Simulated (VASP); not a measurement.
Se, 1 atom in the cell. Symmetry: Fm-3m, No. 225, cubic system. Conventional cell: a = 5.617 Å, b = 5.617 Å, c = 5.617 Å, α = 90.00°, β = 90.00°, γ = 90.00°. Within 5.2 Å of Se (site symmetry m-3m) lie 12 Se at 3.97 Å. 

```yaml
Program: VASP 6.6.1
Task: single point
Functional: LDA
Potentials_or_basis: VASP PAW LDA potentials, release 64 (Se)
Cutoff: 500 eV
k_mesh: 5 × 5 × 5
Occupations: methfessel-paxton, width 0.1 eV
Spin: no spin polarisation
Dipole_correction: no
Further_INCAR_settings: ALGO = Normal; EDIFF = 1e-06; NBANDS = 9
```

Potentials or basis: VASP PAW LDA potentials, release 64 (Se).

The run is started by

```console
$ cat potpaw_LDA.64/Se/POTCAR > POTCAR
$ mpirun -np 1 vasp_std > vasp.out
```

Hardware: 1 thread of Intel Xeon 6975P-C, with other jobs on the host.

Q: Estimate the wall time of this run.

A: Run time: 3.6 s on 1 thread of Intel Xeon 6975P-C (shared host), peak memory 0.14 GiB. Counts: scf iterations 10, k points 10.
